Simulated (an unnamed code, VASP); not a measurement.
Al12Cl in VASP and in the unnamed code

Contents of INCAR:

```
SYSTEM = Al12Cl
  PREC = Accurate
  ENCUT = 520
  EDIFF = 1E-6
  ISMEAR = 0
  SIGMA = 0.1
  LREAL = .False.
  LASPH = .True.
  NELM = 80
  ALGO = Normal
  ISIF = 2
  LWAVE = .False.
  LCHARG = .True.
  LDIPOL = .True.
  IDIPOL = 3
  DIPOL = 0.5 0.5 0.306
  GGA = PE
  IVDW = 12
  LELF = .True.
  LVHAR = .True.
  LVACPOTAV = .True.
  NBANDS = 34
```

Contents of KPOINTS:

```
regular mesh
0
Gamma
  5 5 1
  0 0 0
```

POSCAR

```
Al12Cl
1.0
    5.6314608525      0.0000000000      0.0000000000
    0.0000000000      5.6314608525      0.0000000000
    0.0000000000      0.0000000000     21.1495692393
Al Cl
12 1
Direct
    0.2500000000      0.2500000000      0.1891291475
    0.2500000000      0.7500000000      0.1891291475
    0.7500000000      0.2500000000      0.1891291475
    0.7500000000      0.7500000000      0.1891291475
    0.0000000000      0.0000000000      0.2871045368
    0.0000000000      0.5000000000      0.2871045368
    0.5000000000      0.0000000000      0.2871045368
    0.5000000000      0.5000000000      0.2871045368
    0.2500000000      0.2500000000      0.3853302707
    0.2500000000      0.7500000000      0.3853302707
    0.7500000000      0.2500000000      0.3853302707
    0.7500000000      0.7500000000      0.3853302707
    0.3333333333      0.5000000000      0.5271771313
```

Input for the unnamed code:

```yaml
crystal:
  lattice:
    - [5.6314608525, 0.0, 0.0]
    - [0.0, 5.6314608525, 0.0]
    - [0.0, 0.0, 21.1495692393]
  atoms:
    - { symbol: Al, position: [0.25, 0.25, 0.1891291475] }
    - { symbol: Al, position: [0.25, 0.75, 0.1891291475] }
    - { symbol: Al, position: [0.75, 0.25, 0.1891291475] }
    - { symbol: Al, position: [0.75, 0.75, 0.1891291475] }
    - { symbol: Al, position: [0.0, 0.0, 0.2871045368] }
    - { symbol: Al, position: [0.0, 0.5, 0.2871045368] }
    - { symbol: Al, position: [0.5, 0.0, 0.2871045368] }
    - { symbol: Al, position: [0.5, 0.5, 0.2871045368] }
    - { symbol: Al, position: [0.25, 0.25, 0.3853302707] }
    - { symbol: Al, position: [0.25, 0.75, 0.3853302707] }
    - { symbol: Al, position: [0.75, 0.25, 0.3853302707] }
    - { symbol: Al, position: [0.75, 0.75, 0.3853302707] }
    - { symbol: Cl, position: [0.3333333333, 0.5, 0.5271771313] }
basis:
  ecutwfc: 420
kpoints:
  mp_grid: { grid: [5, 5, 1] }
hamiltonian:
  xc: pbe
  pseudopotentials: { kind: paw, paw: { folder: soft_1 } }
  dispersion: d3bj
scf:
  occupations: { method: gaussian, width: 0.1 }
output:
  forces: true
  eigenvalues: true
efield:
  axis: 3
  dipole_correction: true
  ramp_width: 0.04
```

Alike in both runs: task single point; functional PBE; dispersion D3(BJ); k mesh 5 × 5 × 1; occupations gaussian, width 0.1 eV; no spin polarisation.

|  | VASP | unnamed code |
| --- | --- | --- |
| version | VASP 6.6.1 | unnamed code |
| potentials or method | VASP PAW PBE potentials, release 64 (Al, Cl) | scalar-relativistic, plane waves, PAW |
| plane-wave cutoff (eV) | 520 | 420 |
| valence electrons in the cell | 43 | 43 |

```tsv
	VASP	unnamed code	unnamed code less VASP
gap on the k mesh at the Fermi level (eV)	none	none	-
rms of the force components (eV/Å)	0.320	0.320	-0.0001
work function, face that differs most (eV)	4.38	4.38	-0.002
```

Atom by atom the forces differ by 0.001 eV/Å (rms over components). A gap of «none» marks a metal or a gap that the smearing closes.

How long it took:

- unnamed code: 25 s of wall time on 1 thread of an Intel Xeon Platinum 8259CL (Skylake/Cascade Lake), started by `dft run input.yaml --threads 1 --pin off --max-ram 3072MiB --backend cpu --events-out ev --progress --plain --runs-dir out`.

Each time is that of a single run on a shared host, so it is rough. A time includes anything else that the run computed. The unnamed code was a development build. These times show the scale of the cost.
